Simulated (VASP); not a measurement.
Wanted: the native input for a VASP 6.6.1 run.

- Task: single point
- Functional: PBE
- Potentials or basis: VASP PAW PBE potentials, release 64 (Ta_pv, Al, Zn)
- Cutoff: 400 eV
- k mesh: 1 × 1 × 1, shifted
- Occupations: fermi-dirac, width 0.2344 eV
- Spin: no spin polarisation
- Dipole correction: no
- Further INCAR settings: ALGO = Normal; EDIFF = 1e-06; NBANDS = 93; ISYM = 0

The structure of TaAlZn lies in POSCAR:

```
TaAlZn
1.0
    6.7401500000      0.0308890000     -0.0545220000
    0.0308890000      6.8534980000      0.2198220000
   -0.0545220000      0.2198220000      6.6701520000
Ta Al Zn
6 6 6
Direct
    0.3574523994      0.2776860731      0.5240863344
    0.5988796976      0.9516131836      0.7016502181
    0.0187739665      0.1114204423      0.7752286499
    0.7291257947      1.0040070538      0.1122849311
    0.8983780443      0.7730743592      0.8664074846
    0.6589801905      0.6148680311      0.3731152450
    0.7612840581      0.2664876173      0.4418818174
    0.3694503563      0.8856187889      0.3740819818
    0.9612469347      0.4049272898      0.0077092964
    0.4103696228      0.7658472248      1.0504029149
    0.6201609985      0.3541683224      0.8147180797
    0.2984644550      0.1825979034      1.0631573078
    0.9369806124      0.8966419496      0.4664401097
    0.0510762804      0.6206305066      0.2102536107
    0.3475650288      0.4343534707      0.2403281802
    0.2828004874      0.5316973633      0.8301842402
    0.0504986231      0.1545429160      0.2685699446
    0.0323917104      0.5406474430      0.6119373080
```

These files were run (other wordings do the same):

INCAR

```
SYSTEM = TaAlZn
PREC = Accurate ; ENCUT = 400
EDIFF = 1E-6 ; ISMEAR = -1
SIGMA = 0.2344 ; LREAL = .FALSE.
LASPH = .TRUE. ; NELM = 120
ALGO = Normal ; ISIF = 2
LWAVE = .FALSE. ; LCHARG = .TRUE.
GGA = PE ; LELF = .TRUE.
LVHAR = .TRUE. ; ISYM = 0
NBANDS = 93 ; GGA_COMPAT = .FALSE.
```

KPOINTS

```
Automatic mesh
0
Gamma
  1 1 1
  0.25 0.25 0.25
```

Potentials or basis: VASP PAW PBE potentials, release 64 (Ta_pv, Al, Zn).

Run with:

```sh
$ cat potpaw_PBE.64/Ta_pv/POTCAR potpaw_PBE.64/Al/POTCAR potpaw_PBE.64/Zn/POTCAR > POTCAR
$ mpirun -np 1 vasp_std > vasp.out
```

It gave:

The pressure is 10.8 GPa and the largest force is 7.791 eV/Å.

Caveat: the k points lie up to 0.94 Å⁻¹ apart, too coarse for converged energies, forces and pressures; the atoms stand as in a frame of molecular dynamics.

It took 95 s on 1 thread of Intel Xeon 8259CL, with other jobs on the host, peak memory 0.31 GiB.
